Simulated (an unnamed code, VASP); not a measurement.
# One calculation of BaCu3, two programs

The input INCAR:

```
ALGO = Fast
EDIFF = 1E-7
EDIFFG = -0.04
ENCUT = 600
GGA = PE
IBRION = 2
ISIF = 3
ISMEAR = 0
LASPH = T
LCHARG = F
LREAL = F
LWAVE = F
NELM = 100
NSW = 90
PREC = Accurate
SIGMA = 0.1
```

KPOINTS

```
k-points
0
Gamma
  4 4 4
```

Contents of POSCAR:

```
BaCu3
1.0
    4.2035369719      0.0000000000      0.0000000000
    0.0000000000      4.2035369719      0.0000000000
    0.0000000000      0.0000000000      4.2035369719
Ba Cu
1 3
Direct
    0.0000000000      0.0000000000      0.0000000000
    0.0000000000      0.5000000000      0.5000000000
    0.5000000000      0.0000000000      0.5000000000
    0.5000000000      0.5000000000      0.0000000000
```

Input for the unnamed code:

```yaml
crystal:
  lattice:
    - [4.2035369719, 0.0, 0.0]
    - [0.0, 4.2035369719, 0.0]
    - [0.0, 0.0, 4.2035369719]
  atoms:
    - { symbol: Ba, position: [0.0, 0.0, 0.0] }
    - { symbol: Cu, position: [0.0, 0.5, 0.5] }
    - { symbol: Cu, position: [0.5, 0.0, 0.5] }
    - { symbol: Cu, position: [0.5, 0.5, 0.0] }
basis:
  ecutwfc: 420
kpoints:
  mp_grid: { grid: [4, 4, 4] }
hamiltonian:
  xc: pbe
scf:
  occupations: { method: gaussian, width: 0.1 }
  lower_state_search: "off"
output:
  forces: true
  stress: true
  eigenvalues: true
relax:
  adjacent_minimum: "off"
  f_tol: 0.04
  max_steps: 70
  cell: { stress_tol: 0.4 }
```

Alike in both runs: task relaxation of cell and atoms; functional PBE; k mesh 4 × 4 × 4; occupations gaussian, width 0.1 eV; no spin polarisation.

```csv
,VASP,unnamed code
version,VASP 6.6.1,unnamed code
potentials or method,"VASP PAW PBE potentials, release 64 (Ba_sv, Cu), cutoff 600 eV","scalar-relativistic, plane waves, PAW"
valence electrons in the cell,43,67
```

|  | VASP | unnamed code | unnamed code less VASP |
| --- | --- | --- | --- |
| gap on the k mesh at the Fermi level, each at its own relaxed structure (eV) | none | none | - |
| relaxed volume (Å³/atom) | 22.61 | 22.00 | -0.604 |
| relaxed cell length with the largest relative difference (Å) | 4.488 | 4.448 | -0.0403 |

A gap of «none» marks a metal or a gap that the smearing closes. VASP's potentials hold 43 valence electrons a cell and the unnamed code's 67, so a difference there can come from the potentials and not from the codes.

The k mesh is coarse, so the values compare programs but aren't converged. Neither program's run includes spin-orbit coupling. Noted on VASP's run: the volume moved by over 15 %.

Run times:

- unnamed code: 19 s of wall time on 1 thread of an Arm Neoverse N1, started by `dft run input.yaml --threads 1 --pin off --max-ram 2560MiB --backend cpu --events-out ev --progress --plain --runs-dir out`.

Each run was timed once on a host shared with other jobs, which can slow it. The unnamed code's time covers its whole relaxation, of 4 steps. The unnamed code was a development build.
